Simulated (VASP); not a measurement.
# Zr3TiC4 (P4/mmm) in VASP: vibrations by perturbation theory with PBE

Aim: the vibrations by perturbation theory of Zr3TiC4 with PBE.

Program: VASP 6.6.1. These are calculated values, not measurements. Logs are shortened: lines on timing, memory, paths and dates and some standing lists are left out, and cuts for length are marked.

**1. The cell of the first run**

It takes space group P4/mmm (No. 123, tetragonal). The conventional cell has a = 3.280 Å, b = 3.280 Å, c = 9.231 Å, α = 90.00°, β = 90.00°, γ = 90.00°. Within 3.0 Å of Zr (site symmetry 4mm) lie 6 C at 2.24 to 2.37 Å. Within 3.1 Å of Zr (site symmetry 4/mmm) lie 6 C at 2.32 to 2.40 Å. Ti (site symmetry 4/mmm) has 6 C at 2.22 to 2.32 Å within 2.9 Å. Within 3.0 Å of C (site symmetry 4/mmm) lie 2 Zr at 2.24 Å and 4 Ti at 2.32 Å. Within 2.9 Å of C (site symmetry 4mm) lie 1 Ti at 2.22 Å and 5 Zr at 2.32 to 2.40 Å. C (site symmetry 4/mmm) has 6 Zr at 2.32 to 2.37 Å within 3.1 Å.

**2. Vibrations by perturbation theory, PBE**

The input, INCAR:

```
  PREC = Accurate
  ENCUT = 520
  EDIFF = 1E-8
  ISMEAR = -1
  SIGMA = 0.15
  LREAL = False
  LASPH = True
  NELM = 60
  ALGO = Normal
  ISIF = 2
  LWAVE = False
  LCHARG = False
  GGA = PE
  IBRION = 8
  NSW = 1
  KPAR = 4
```

The input, KPOINTS:

```
regular mesh
0
Gamma
  12 12 4
```

The input, POSCAR:

```
Zr3TiC4
1.0
    3.2802806092      0.0000000000      0.0000000000
    0.0000000000      3.2802806092      0.0000000000
    0.0000000000      0.0000000000      9.2310257164
Zr Ti C
3 1 4
Direct
    0.0000000000      0.0000000000      0.2429307270
    0.5000000000      0.5000000000      0.5000000000
    0.0000000000      0.0000000000      0.7570692730
    0.5000000000      0.5000000000      0.0000000000
    0.0000000000      0.0000000000      0.0000000000
    0.5000000000      0.5000000000      0.2404158692
    0.0000000000      0.0000000000      0.5000000000
    0.5000000000      0.5000000000      0.7595841308
```

Potentials or basis: VASP PAW PBE potentials, release 64 (Zr_sv, Ti_sv, C).

On the command line:

```console
> cat potpaw_PBE.64/Zr_sv/POTCAR potpaw_PBE.64/Ti_sv/POTCAR potpaw_PBE.64/C/POTCAR > POTCAR
> mpirun -np 4 vasp_std > vasp.out
```

OUTCAR:

```text
PREC = Accurate
   ENCUT = 520
   EDIFF = 1E-8
   ISMEAR = -1
   LREAL = False
   LASPH = True
   NELM = 60
   ISIF = 2
   GGA = PE
   IBRION = 8
   NSW = 1

 ion  position               nearest neighbor table
   1  0.000  0.000  0.243-   5 2.24   6 2.32   6 2.32   6 2.32   6 2.32   7 2.37   4 3.23   4 3.23
                             4 3.23   4 3.23   2 3.32   2 3.32   2 3.32   2 3.32
   2  0.500  0.500  0.500-   7 2.32   7 2.32   7 2.32   7 2.32   8 2.40   6 2.40   3 3.32   3 3.32
                             1 3.32   3 3.32   1 3.32   1 3.32   3 3.32   1 3.32
   3  0.000  0.000  0.757-   5 2.24   8 2.32   8 2.32   8 2.32   8 2.32   7 2.37   4 3.23   4 3.23
                             4 3.23   4 3.23   2 3.32   2 3.32   2 3.32   2 3.32
   4  0.500  0.500  0.000-   6 2.22   8 2.22   5 2.32   5 2.32   5 2.32   5 2.32   3 3.23   3 3.23
                             1 3.23   3 3.23   1 3.23   1 3.23   3 3.23   1 3.23
   5  0.000  0.000  0.000-   1 2.24   3 2.24   4 2.32   4 2.32   4 2.32   4 2.32
   6  0.500  0.500  0.240-   4 2.22   1 2.32   1 2.32   1 2.32   1 2.32   2 2.40
   7  0.000  0.000  0.500-   2 2.32   2 2.32   2 2.32   2 2.32   3 2.37   1 2.37
   8  0.500  0.500  0.760-   4 2.22   3 2.32   3 2.32   3 2.32   3 2.32   2 2.40

  LATTYP: Found a simple tetragonal cell.
 ALAT       =     3.2802806092
 C/A-ratio  =     2.8140963583

  Lattice vectors:

 A1 = (   3.2802806092,   0.0000000000,   0.0000000000)
 A2 = (   0.0000000000,   3.2802806092,   0.0000000000)
 A3 = (   0.0000000000,   0.0000000000,   9.2310257164)

Analysis of symmetry for initial positions (statically):
=====================================================================
 Subroutine PRICEL returns:
 Original cell was already a primitive cell.

 Routine SETGRP: Setting up the symmetry group for a
 simple tetragonal supercell.

 Subroutine GETGRP returns: Found 16 space group operations
 (whereof 16 operations were pure point group operations)
 out of a pool of 16 trial point group operations.

The static configuration has the point symmetry D_4h.

[... 1225 lines left out ...]
     0.00622  0.00000  0.00000
     0.00000  0.00622  0.00000
    -0.00000 -0.00000 -0.00742

 INTERNAL STRAIN TENSOR FOR ION    8 for displacements in x,y,z  (eV/Angst):
          X           Y           Z          XY          YZ          ZX
  --------------------------------------------------------------------------------
  x     0.00000     0.00000     0.00000     0.00000     0.00000     0.63974
  y     0.00000    -0.00000     0.00000     0.00000     0.63109     0.00000
  z     0.72116     0.72116    -1.48480     0.00000    -0.00000     0.00000

 SECOND DERIVATIVES (NOT SYMMETRIZED)
 ------------------------------------
               1X          1Y          1Z          2X          2Y          2Z          3X          3Y          3Z          4X          4Y          4Z          5X          5Y          5Z          6X          6Y          6Z          7X          7Y          7Z          8X          8Y          8Z
  1X   -11.036045    0.000000    0.000000    1.823793    0.000000    0.000000   -0.526669    0.000000    0.000000    1.648705    0.000000    0.000000    1.497788    0.000000    0.000000    5.290915    0.000000    0.000000    1.339335    0.000000    0.000000   -0.037822    0.000000    0.000000
  1Y     0.000000  -11.036045    0.000000    0.000000    1.823793    0.000000    0.000000   -0.526669    0.000000    0.000000    1.648705    0.000000    0.000000    1.497788    0.000000    0.000000    5.290915    0.000000    0.000000    1.339335    0.000000    0.000000   -0.037822   -0.000000
  1Z    -0.000000    0.000000  -18.745881    0.000000    0.000000    4.196895    0.000000    0.000000    1.853175    0.000000    0.000000    3.228997    0.000000    0.000000    4.571441    0.000000    0.000000    4.865769    0.000000    0.000000    1.087245    0.000000    0.000000   -1.057641
  2X     1.829880    0.000000    0.000000  -11.769797   -0.000000    0.000000    1.829880    0.000000    0.000000   -0.440277   -0.000000    0.000000   -0.175378   -0.000000    0.000000    1.711700    0.000000    0.000000    5.302293   -0.000000    0.000000    1.711700    0.000000    0.000000
  2Y    -0.000000    1.829880    0.000000    0.000000  -11.769797    0.000000   -0.000000    1.829880    0.000000    0.000000   -0.440277    0.000000    0.000000   -0.175378    0.000000   -0.000000    1.711700    0.000000    0.000000    5.302293    0.000000   -0.000000    1.711700    0.000000
  2Z     0.000000    0.000000    4.202935    0.000000   -0.000000  -14.922422    0.000000    0.000000    4.202935    0.000000   -0.000000    1.485774    0.000000   -0.000000   -0.823854   -0.000000    0.000000    0.575583    0.000000   -0.000000    4.703467   -0.000000    0.000000    0.575583
  3X    -0.526669    0.000000    0.000000    1.823793    0.000000    0.000000  -11.036045    0.000000    0.000000    1.648705    0.000000    0.000000    1.497788    0.000000    0.000000   -0.037822    0.000000    0.000000    1.339335    0.000000    0.000000    5.290915    0.000000    0.000000
  3Y     0.000000   -0.526669    0.000000    0.000000    1.823793    0.000000    0.000000  -11.036045    0.000000    0.000000    1.648705    0.000000    0.000000    1.497788    0.000000    0.000000   -0.037822   -0.000000    0.000000    1.339335    0.000000    0.000000    5.290915    0.000000
  3Z     0.000000    0.000000    1.853175    0.000000    0.000000    4.196895   -0.000000    0.000000  -18.745881    0.000000    0.000000    3.228997    0.000000    0.000000    4.571441    0.000000    0.000000   -1.057641    0.000000    0.000000    1.087245    0.000000    0.000000    4.865769
  4X     1.656450    0.000000    0.000000   -0.469214    0.000000    0.000000    1.656450   -0.000000    0.000000   -6.822100    0.000000    0.000000    0.006321    0.000000    0.000000    2.017010   -0.000000    0.000000   -0.061928    0.000000    0.000000    2.017010    0.000000    0.000000
  4Y    -0.000000    1.656450    0.000000    0.000000   -0.469214    0.000000    0.000000    1.656450    0.000000    0.000000   -6.822100    0.000000    0.000000    0.006321    0.000000    0.000000    2.017010    0.000000    0.000000   -0.061928    0.000000    0.000000    2.017010    0.000000
  4Z     0.000000    0.000000    3.238511    0.000000    0.000000    1.468427    0.000000    0.000000    3.238511   -0.000000    0.000000  -13.945267    0.000000    0.000000    5.888375   -0.000000    0.000000    0.578618    0.000000    0.000000   -1.045793    0.000000    0.000000    0.578618
  5X     1.491890    0.000000    0.000000   -0.200166   -0.000000    0.000000    1.491890   -0.000000    0.000000   -0.017433   -0.000000    0.000000   -4.295782   -0.000000    0.000000    0.690654    0.000000    0.000000    0.148294   -0.000000    0.000000    0.690654    0.000000    0.000000
  5Y     0.000000    1.491890    0.000000    0.000000   -0.200166    0.000000    0.000000    1.491890    0.000000    0.000000   -0.017433    0.000000    0.000000   -4.295782    0.000000   -0.000000    0.690654    0.000000    0.000000    0.148294    0.000000    0.000000    0.690654    0.000000
  5Z     0.000000    0.000000    4.576651    0.000000    0.000000   -0.824794    0.000000    0.000000    4.576651    0.000000    0.000000    5.838747    0.000000    0.000000  -19.164273    0.000000    0.000000    1.220238    0.000000    0.000000    2.556542    0.000000    0.000000    1.220238
  6X     5.281687    0.000000    0.000000    1.659902    0.000000    0.000000   -0.040151    0.000000    0.000000    2.008211    0.000000    0.000000    0.692054    0.000000    0.000000   -9.924117    0.000000    0.000000    0.435754    0.000000    0.000000   -0.113341    0.000000    0.000000
  6Y     0.000000    5.281687    0.000000    0.000000    1.659902    0.000000    0.000000   -0.040151    0.000000    0.000000    2.008211    0.000000    0.000000    0.692054   -0.000000    0.000000   -9.924117    0.000000    0.000000    0.435754   -0.000000    0.000000   -0.113341    0.000000
  6Z     0.000000   -0.000000    4.816423    0.000000    0.000000    0.580640    0.000000    0.000000   -1.074734    0.000000   -0.000000    0.588313   -0.000000   -0.000000    1.227293    0.000000   -0.000000  -10.239964    0.000000    0.000000    1.612150    0.000000   -0.000000    2.489879
  7X     1.345182    0.000000    0.000000    5.255740    0.000000    0.000000    1.345182   -0.000000    0.000000   -0.066416    0.000000    0.000000    0.143602    0.000000    0.000000    0.428427   -0.000000    0.000000   -8.880144    0.000000    0.000000    0.428427   -0.000000    0.000000
  7Y    -0.000000    1.345182    0.000000    0.000000    5.255740    0.000000    0.000000    1.345182    0.000000    0.000000   -0.066416    0.000000    0.000000    0.143602    0.000000    0.000000    0.428427    0.000000    0.000000   -8.880144    0.000000    0.000000    0.428427    0.000000
  7Z     0.000000   -0.000000    1.069898    0.000000    0.000000    4.680636   -0.000000   -0.000000    1.069898    0.000000   -0.000000   -1.056573    0.000000    0.000000    2.568879   -0.000000   -0.000000    1.615428   -0.000000    0.000000  -11.563595   -0.000000   -0.000000    1.615428
  8X    -0.040151    0.000000    0.000000    1.659902    0.000000    0.000000    5.281687    0.000000    0.000000    2.008211    0.000000    0.000000    0.692054    0.000000    0.000000   -0.113341    0.000000    0.000000    0.435754    0.000000    0.000000   -9.924117    0.000000    0.000000
  8Y     0.000000   -0.040151    0.000000    0.000000    1.659902    0.000000    0.000000    5.281687    0.000000    0.000000    2.008211    0.000000    0.000000    0.692054   -0.000000    0.000000   -0.113341    0.000000    0.000000    0.435754   -0.000000    0.000000   -9.924117    0.000000
  8Z     0.000000    0.000000   -1.074734    0.000000    0.000000    0.580640    0.000000   -0.000000    4.816423    0.000000   -0.000000    0.588313   -0.000000   -0.000000    1.227293    0.000000   -0.000000    2.489879    0.000000    0.000000    1.612150    0.000000   -0.000000  -10.239964

 Eigenvectors and eigenvalues of the dynamical matrix
 ----------------------------------------------------

   1 f  =   20.552835 THz   129.137268 2PiTHz  685.568764 cm-1    84.999655 meV
             X         Y         Z           dx          dy          dz
      0.000000  0.000000  2.242500    -0.000000    0.000000    0.071821
      1.640140  1.640140  4.615513     0.000000   -0.000000   -0.046003
      0.000000  0.000000  6.988526     0.000000   -0.000000    0.071821
      1.640140  1.640140  0.000000     0.000000   -0.000000    0.162654
      0.000000  0.000000  0.000000     0.000000   -0.000000   -0.943433
      1.640140  1.640140  2.219285    -0.000000    0.000000    0.046217
      0.000000  0.000000  4.615513     0.000000   -0.000000    0.258405
      1.640140  1.640140  7.011741    -0.000000    0.000000    0.046217
[... 243 lines left out ...]
  24 f/i=    0.029831 THz     0.187435 2PiTHz    0.995061 cm-1     0.123372 meV
             X         Y         Z           dx          dy          dz
      0.000000  0.000000  2.242500    -0.073416   -0.492458    0.000000
      1.640140  1.640140  4.615513    -0.072699   -0.487647    0.000000
      0.000000  0.000000  6.988526    -0.073416   -0.492458    0.000000
      1.640140  1.640140  0.000000    -0.053153   -0.356537    0.000000
      0.000000  0.000000  0.000000    -0.026845   -0.180073    0.000000
      1.640140  1.640140  2.219285    -0.026688   -0.179017    0.000000
      0.000000  0.000000  4.615513    -0.026581   -0.178299    0.000000
      1.640140  1.640140  7.011741    -0.026688   -0.179017    0.000000

--------------------------------------------------------------------------------------------------------

 ELASTIC MODULI CONTR FROM IONIC RELAXATION (kBar)
 Direction    XX          YY          ZZ          XY          YZ          ZX
 --------------------------------------------------------------------------------
 XX          -1.3297     -1.3297      3.6028      0.0000      0.0000     -0.0000
 YY          -1.3297     -1.3297      3.6028      0.0000      0.0000     -0.0000
 ZZ           3.6028      3.6028    -73.1286      0.0000      0.0000     -0.0000
 XY           0.0000      0.0000      0.0000      0.0000      0.0000      0.0000
 YZ           0.0000      0.0000      0.0000      0.0000     -1.6824     -0.0000
 ZX          -0.0000     -0.0000     -0.0000      0.0000     -0.0000     -1.7004
 --------------------------------------------------------------------------------
```

Wall time 28 min (4 MPI ranks of Intel Xeon 6975P-C (Granite Rapids), shared host); peak memory 1.3 GiB.

Results:

- Highest phonon frequency at Γ: 686 cm⁻¹

Phonon frequencies in cm⁻¹ (negative: imaginary):
```
              q point                                                                                   frequencies
(0.000, 0.000, 0.000)  -1 -1 -1 148 148 168 168 216 216 223 227 292 318 318 397 460 460 481 481 496 496 531 546 686
```
